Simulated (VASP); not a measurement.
# Ga2SiS (P4/mmm) in VASP: further runs

The runs below take Ga2SiS through single point, with PBE.

All numbers are computed with VASP 6.6.1; they aren't measurements. Logs are shortened: lines on timing, memory, paths and dates and some standing lists are left out, and cuts for length are marked.

## 1. The cell of the first run

The structure is tetragonal, space group P4/mmm (No. 123). The conventional cell has a = 3.724 Å, b = 3.724 Å, c = 5.230 Å, α = 90.00°, β = 90.00°, γ = 90.00°. Within 3.4 Å of Ga (site symmetry 4/mmm) lie 2 S at 2.61 Å and 4 Si at 2.63 Å. Within 3.4 Å of Ga (site symmetry 4/mmm) lie 2 Si at 2.61 Å and 4 S at 2.63 Å. Within 3.4 Å of Si (site symmetry 4/mmm) lie 6 Ga at 2.61 to 2.63 Å. Within 3.4 Å of S (site symmetry 4/mmm) lie 6 Ga at 2.61 to 2.63 Å.

The cell was generated, and may not be a known phase.

## 2. Single point, PBE

INCAR

```
SYSTEM = Ga2SiS
PREC = Accurate ; ENCUT = 500
EDIFF = 1E-6 ; ISMEAR = 0
SIGMA = 0.15 ; LREAL = .FALSE.
LASPH = .TRUE. ; NELM = 120
ALGO = Normal ; ISIF = 2
LWAVE = .FALSE. ; LCHARG = .TRUE.
GGA = PE ; LELF = .TRUE.
LVHAR = .TRUE. ; NBANDS = 26
GGA_COMPAT = .FALSE.
```

KPOINTS

```
Automatic mesh
0
G
  4 4 3
  0 0 0
```

POSCAR

```
Ga2SiS
1.0
    3.7238087963      0.0000000000      0.0000000000
    0.0000000000      3.7238087963      0.0000000000
    0.0000000000      0.0000000000      5.2299707752
Ga Si S
2 1 1
Direct
    0.0000000000      0.0000000000      0.0000000000
    0.5000000000      0.5000000000      0.5000000000
    0.5000000000      0.5000000000      0.0000000000
    0.0000000000      0.0000000000      0.5000000000
```

Potentials or basis: VASP PAW PBE potentials, release 64 (Ga_d, Si, S).

Command:

```
> cat potpaw_PBE.64/Ga_d/POTCAR potpaw_PBE.64/Si/POTCAR potpaw_PBE.64/S/POTCAR > POTCAR
> mpirun -np 1 vasp_std > vasp.out
```

OUTCAR:

```text
SYSTEM = Ga2SiS
   PREC = Accurate
   ENCUT = 500
   EDIFF = 1E-6
   ISMEAR = 0
   LREAL = .FALSE.
   LASPH = .TRUE.
   NELM = 120
   ISIF = 2
   GGA = PE

 ion  position               nearest neighbor table
   1  0.000  0.000  0.000-   4 2.61   4 2.61   3 2.63   3 2.63   3 2.63   3 2.63
   2  0.500  0.500  0.500-   3 2.61   3 2.61   4 2.63   4 2.63   4 2.63   4 2.63
   3  0.500  0.500  0.000-   2 2.61   2 2.61   1 2.63   1 2.63   1 2.63   1 2.63
   4  0.000  0.000  0.500-   1 2.61   1 2.61   2 2.63   2 2.63   2 2.63   2 2.63

  LATTYP: Found a simple tetragonal cell.
 ALAT       =     3.7238087963
 C/A-ratio  =     1.4044681296

  Lattice vectors:

 A1 = (   3.7238087963,   0.0000000000,   0.0000000000)
 A2 = (   0.0000000000,   3.7238087963,   0.0000000000)
 A3 = (   0.0000000000,   0.0000000000,   5.2299707752)

Analysis of symmetry for initial positions (statically):
=====================================================================
 Subroutine PRICEL returns:
 Original cell was already a primitive cell.

 Routine SETGRP: Setting up the symmetry group for a
 simple tetragonal supercell.

 Subroutine GETGRP returns: Found 16 space group operations
 (whereof 16 operations were pure point group operations)
 out of a pool of 16 trial point group operations.

The static configuration has the point symmetry D_4h.

Analysis of symmetry for dynamics (positions and initial velocities):
=====================================================================
 Subroutine PRICEL returns:
 Original cell was already a primitive cell.

 Routine SETGRP: Setting up the symmetry group for a
 simple tetragonal supercell.

 Subroutine GETGRP returns: Found 16 space group operations
 (whereof 16 operations were pure point group operations)
 out of a pool of 16 trial point group operations.

The dynamic configuration has the point symmetry D_4h.

 Subroutine INISYM returns: Found 16 space group operations
 (whereof 16 operations are pure point group operations),
 and found     1 'primitive' translations

----------------------------------------------------------------------------------------

                                     Primitive cell

  volume of cell :      72.5227

  direct lattice vectors                    reciprocal lattice vectors
     3.723808796  0.000000000  0.000000000     0.268542252  0.000000000  0.000000000
     0.000000000  3.723808796  0.000000000     0.000000000  0.268542252  0.000000000
     0.000000000  0.000000000  5.229970775     0.000000000  0.000000000  0.191205657

  length of vectors
     3.723808796  3.723808796  5.229970775     0.268542252  0.268542252  0.191205657

[... 74 lines left out ...]
   NSW    =      0    number of steps for IOM
   IBRION =     -1    ionic relax: 0-MD 1-quasi-New 2-CG
   NFREE  =      0    steps in history (QN), initial steepest desc. (CG)
   ISIF   =      2    stress and relaxation
   ISYM   =      2    0-nonsym 1-usesym 2-fastsym
   POTIM  = 0.5000    time-step for ionic-motion
   TEBEG  =    0.0;   TEEND  =   0.0 temperature during run
   PSTRESS=    0.0 pullay stress
   NELECT =      36.0000    total number of electrons
   NUPDOWN=      -1.0000    fix difference up-down
   EMIN   =  10.00;   EMAX   =-10.00  energy-range for DOS
   EFERMI =   0.00;   METHOD = LEGACY
   ISMEAR =     0;   SIGMA  =   0.15  broadening in eV -4-tet -1-fermi 0-gaus
   EFERMI_NEDOS =   21; number of points for ismear=-14 and -15
   IALGO  =     38    algorithm
   IMIX   =      4    mixing-type and parameters
     AMIX     =   0.40;   BMIX     =  1.00
     AMIX_MAG =   1.60;   BMIX_MAG =  1.00
  volume/ion in A,a.u.               =      18.13       122.35
  Fermi-wavevector in a.u.,A,eV,Ry     =   1.296237  2.449532 22.860913  1.680230
  Thomas-Fermi vector in A             =   2.427706
   LORBIT       =      0    0 simple, 1 ext, 2 COOP (PROOUT), +10 PAW based schemes
   GGA     = PE    functional components
   LHFCALC =     F    Hartree Fock is set to
   AEXX    =    0.0000 exact exchange contribution
   IVDW    =     0    specifies the selected vdW correction
   LEPSILON=     F    determine dielectric tensor
   LRPA    =     F    only Hartree local field effects (RPA)
 non-spin polarized calculation
 Gauss-broadening in eV      SIGMA  =   0.15
  energy-cutoff  :      500.00
  volume of cell :       72.52
 maximum number of plane-waves:      1875
 NGX is ok and might be reduce to    28
   NGX = 13   NGY = 13   NGZ = 19

 number of electron      35.9999994 magnetization

 Free energy of the ion-electron system (eV)
  ---------------------------------------------------
  ext. energy  EPLUGINS =         0.00000000
  ---------------------------------------------------
  free energy    TOTEN  =       -15.56391453 eV

  energy without entropy =      -15.53676002  energy(sigma->0) =      -15.55033727

 E-fermi :   6.0063     XC(G=0): -10.6550

 val. band max:        5.9804726844   @ k =   0.5000   0.2500   0.3333
 cond. band min:       6.0455581965   @ k =   0.2500   0.2500   0.0000
 fundamental gap:      0.0650855121
 Fermi energy:         6.0062548352

 k-point     1 :       0.0000    0.0000    0.0000
  band No.  band energies     occupation
      1      -8.9446      2.00000
      2      -8.7166      2.00000
      3      -8.7027      2.00000
      4      -8.6565      2.00000
      5      -8.6555      2.00000
      6      -8.6495      2.00000
[... 337 lines left out ...]
     25      14.5999      0.00000
     26      14.5999      0.00000

------------------------ aborting loop because EDIFF is reached ----------------------------------------

  FORCE on cell =-STRESS in cart. coord.  units (eV):
  Direction    XX          YY          ZZ          XY          YZ          ZX
  --------------------------------------------------------------------------------------
  -------------------------------------------------------------------------------------
  Total        0.3013489      0.3013489     -0.1897854      0.0000000     -0.0000000      0.0000000
  in kB        6.6574225      6.6574225     -4.1927549      0.0000000     -0.0000000      0.0000000
  external PRESSURE =       3.0406967 kB  Pullay stress =       0.0000000 kB

 VOLUME and BASIS-vectors are now :
 -----------------------------------------------------------------------------
  energy-cutoff  :      500.00
  volume of cell :       72.52
      direct lattice vectors                 reciprocal lattice vectors
     3.723808796  0.000000000  0.000000000     0.268542252  0.000000000  0.000000000
     0.000000000  3.723808796  0.000000000     0.000000000  0.268542252  0.000000000
     0.000000000  0.000000000  5.229970775     0.000000000  0.000000000  0.191205657

 POSITION                                       TOTAL-FORCE (eV/Angst)
 -----------------------------------------------------------------------------------
      0.00000      0.00000      0.00000         0.000000      0.000000      0.000000
      1.86190      1.86190      2.61499         0.000000      0.000000      0.000000
      1.86190      1.86190      0.00000         0.000000      0.000000      0.000000
      0.00000      0.00000      2.61499         0.000000      0.000000      0.000000
 -----------------------------------------------------------------------------------
    total drift:                                0.000000      0.000000      0.000000

  FREE ENERGIE OF THE ION-ELECTRON SYSTEM (eV)
  ---------------------------------------------------
  free  energy   TOTEN  =       -15.5639145309 eV

  energy  without entropy=      -15.5367600180  energy(sigma->0) =      -15.55033727
```

OSZICAR:

```text
N       E                     dE             d eps       ncg     rms          rms(c)
DAV:   1     0.229878496992E+03    0.22988E+03   -0.17069E+04   656   0.208E+03
DAV:   2     0.114102283750E+02   -0.21847E+03   -0.21108E+03   688   0.428E+02
DAV:   3    -0.148476893327E+02   -0.26258E+02   -0.25745E+02   756   0.116E+02
DAV:   4    -0.158038386343E+02   -0.95615E+00   -0.95117E+00   746   0.224E+01
DAV:   5    -0.158299676680E+02   -0.26129E-01   -0.26105E-01   856   0.365E+00    0.748E+00
DAV:   6    -0.155699094568E+02    0.26006E+00   -0.55055E-01   880   0.128E+01    0.466E+00
DAV:   7    -0.155641583099E+02    0.57511E-02   -0.18306E-01   944   0.297E+00    0.148E+00
DAV:   8    -0.155636186383E+02    0.53967E-03   -0.20898E-02   816   0.236E+00    0.287E-01
DAV:   9    -0.155638536911E+02   -0.23505E-03   -0.30469E-03   806   0.110E+00    0.145E-01
DAV:  10    -0.155638763297E+02   -0.22639E-04   -0.46261E-04   826   0.205E-01    0.546E-02
DAV:  11    -0.155639116600E+02   -0.35330E-04   -0.60330E-05   710   0.130E-01    0.153E-02
DAV:  12    -0.155639141059E+02   -0.24459E-05   -0.11690E-05   774   0.112E-01    0.757E-03
DAV:  13    -0.155639145309E+02   -0.42503E-06   -0.40521E-06   686   0.261E-02
   1 F= -.15563915E+02 E0= -.15550337E+02  d E =-.271545E-01
```

Run time: 42 s. Hardware: 1 thread of Intel Xeon 8481C, shared host; peak memory 0.18 GiB.

What came out:

| Property | Result |
| --- | --- |
| Free energy | -15.5639 eV |
| Pressure | 0.3 GPa |
| Band gap on the k mesh | zero (bands 18 and 19 overlap by 3.72 eV) |

Levels at points of the mesh, in eV from the Fermi level:
| k point | band 15 | band 16 | band 17 | band 18 | band 19 | band 20 | band 21 | band 22 |
| --- | --- | --- | --- | --- | --- | --- | --- | --- |
| (0.00, 0.00, 0.00) | -3.17 | -3.17 | -0.20 | 0.25 | 0.25 | 1.60 | 3.37 | 7.01 |
| (0.50, 0.00, 0.00) | -4.19 | -2.56 | -1.88 | 1.08 | 1.25 | 1.93 | 3.56 | 4.68 |
| (0.50, 0.50, 0.00) | -3.89 | -3.66 | -2.54 | -2.54 | -2.21 | -1.65 | 3.46 | 3.46 |

Caveat: the k points lie up to 0.42 Å⁻¹ apart, too coarse for converged energies and pressures of a metal.

(Part 1 of 2 ends here.)

The gap in the log of VASP goes by the Fermi energy; the results here count the filled bands.